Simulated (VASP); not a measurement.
## Sc2In6H (a cell with a defect): single point with PBEsol

The system is Sc2In6H (a cell with a defect).

```xyz
9
Lattice="8.9200 0.0000 0.0000 0.0000 4.4600 0.0000 0.0000 0.0000 4.4600" Properties=species:S:1:pos:R:3 pbc="T T T"
Sc    0.0000    0.0000    0.0000
Sc    4.4600    0.0000    0.0000
In    0.0000    2.2300    2.2300
In    2.2300    0.0000    2.2300
In    2.2300    2.2300    0.0000
In    4.4600    2.2300    2.2300
In    6.6900    0.0000    2.2300
In    6.6900    2.2300    0.0000
H    -0.7283   -0.8057    1.3703
```

```
Program             : VASP 6.6.1
Task                : single point
Functional          : PBEsol
Potentials or basis : VASP PAW PBE potentials, release 64 (Sc_sv, In_d, H)
Cutoff              : 400 eV
k mesh              : 1 × 2 × 2
Occupations         : fermi-dirac, width 0.1 eV
Spin                : no spin polarisation
```

```
Pressure               : 4.5 GPa
Largest force          : 1.248 eV/Å
Band gap on the k mesh : zero (an odd number of electrons rules out a gap without spin polarisation)
```

Forces in eV/Å, atoms in the order of the input:
```
Sc   0.584  0.776 -0.510
Sc   0.127  0.036  0.032
In   0.648 -0.907  0.320
In   0.271 -0.209  0.106
In   0.134  0.055  0.132
In  -0.023 -0.050  0.005
In  -1.020  0.656  0.299
In  -0.391 -0.141 -0.275
H   -0.329 -0.216 -0.108
```

Stress tensor (GPa, compression positive):
```
 4.00 -1.01  0.24
-1.01  4.92  0.12
 0.24  0.12  4.53
```

Levels at points of the mesh, in eV from the Fermi level:
| k point | band 47 | band 48 | band 49 | band 50 | band 51 | band 52 | band 53 | band 54 |
| --- | --- | --- | --- | --- | --- | --- | --- | --- |
| (0.00, 0.00, 0.00) | -1.90 | -1.71 | -1.45 | -1.21 | -0.18 | 0.91 | 1.08 | 1.18 |
| (0.00, 0.50, 0.00) | -1.49 | -1.25 | -0.92 | -0.56 | 0.28 | 0.81 | 0.92 | 1.14 |
| (0.00, 0.00, 0.50) | -1.44 | -1.11 | -0.93 | -0.53 | 0.29 | 0.82 | 0.98 | 0.98 |
| (0.00, 0.50, 0.50) | -3.89 | -3.35 | -3.30 | -1.16 | -0.53 | 0.31 | 0.89 | 1.41 |

Run time: 31 s on 1 thread of Intel Xeon 8481C (shared host), peak memory 0.23 GiB.

Caveat: the k points lie up to 0.70 Å⁻¹ apart, too coarse for converged energies and pressures of a metal; the PAW data sets were made with another functional, which shifts forces and pressure a little; spin-orbit coupling is left out, which moves the levels of the heavy elements.
